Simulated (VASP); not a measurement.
Fe2O3: single point with PBE+U

Crystal: Fe2O3.

```xyz
10
Lattice="2.5190 1.4543 4.5907 -2.5190 1.4543 4.5907 0.0000 -2.9087 4.5907" Properties=species:S:1:pos:R:3 pbc="T T T"
Fe    0.0000    0.0000    4.8932
Fe    0.0000    0.0000    1.9928
Fe    0.0000    0.0000    8.8788
Fe    0.0000    0.0000   11.7792
O    -0.9779    1.4543    8.0337
O    -0.7706   -1.5740    8.0337
O     1.7484    0.1197    8.0337
O     0.9779   -1.4543    5.7383
O     0.7706    1.5740    5.7383
O    -1.7484   -0.1197    5.7383
```

- Program: VASP 6.6.1
- Task: single point
- Functional: PBE
- Potentials or basis: VASP PAW PBE potentials, release 64 (Fe_sv, O)
- Cutoff: 700 eV
- k mesh: 5 × 5 × 5
- Occupations: fermi-dirac, width 0.05 eV
- Spin: no spin polarisation
- Hubbard terms: Fe d U = 4.0 eV
- Dipole correction: no
- Further INCAR settings: ALGO = Normal; EDIFF = 1e-06; NBANDS = 61

```
Pressure               : -23.5 GPa
Largest force          : 0.825 eV/Å
Band gap on the k mesh : 0.02 eV (least direct gap 0.07 eV)
```

Forces on the atoms (eV/Å):
```
Fe   0.000  0.000 -0.825
Fe   0.000  0.000  0.825
Fe   0.000  0.000  0.825
Fe   0.000  0.000 -0.825
O    0.277  0.000  0.000
O   -0.138  0.240  0.000
O   -0.138 -0.240  0.000
O   -0.277  0.000  0.000
O    0.138 -0.240  0.000
O    0.138  0.240  0.000
```

Stress tensor (GPa, compression positive):
```
-23.82   0.00   0.00
  0.00 -23.82   0.00
  0.00   0.00 -22.97
```

Levels at points of the mesh, in eV from the valence-band top:
| k point | band 47 | band 48 | band 49 | band 50 | band 51 | band 52 | band 53 | band 54 |
| --- | --- | --- | --- | --- | --- | --- | --- | --- |
| (0.00, 0.00, 0.00) | -0.73 | -0.40 | -0.09 | -0.09 | 0.22 | 0.53 | 2.18 | 2.18 |

Eigenvalues of the final occupation matrices:
| site | spin | trace | eigenvalues |
| --- | --- | --- | --- |
| site 1 d | 1 | 2.74 | 0.21 0.21 0.57 0.87 0.87 |
| site 1 d | 2 | 2.74 | 0.21 0.21 0.57 0.87 0.87 |
| site 2 d | 1 | 2.74 | 0.21 0.21 0.57 0.87 0.87 |
| site 2 d | 2 | 2.74 | 0.21 0.21 0.57 0.87 0.87 |
| site 3 d | 1 | 2.74 | 0.21 0.21 0.57 0.87 0.87 |
| site 3 d | 2 | 2.74 | 0.21 0.21 0.57 0.87 0.87 |
| site 4 d | 1 | 2.74 | 0.21 0.21 0.57 0.87 0.87 |
| site 4 d | 2 | 2.74 | 0.21 0.21 0.57 0.87 0.87 |

Run time: 4.9 min on 1 thread of Intel(R) Xeon(R) Platinum 8488C (Sapphire Rapids), on a shared host, peak memory 0.4 GiB.

Caveat: the cell stands under tension; the smearing spreads over this small gap; semilocal functionals underestimate gaps, and a narrow one can read as zero; the run has no spin polarisation. Spin polarisation is off, so any magnetic state and its effect on volume and gap are missing.
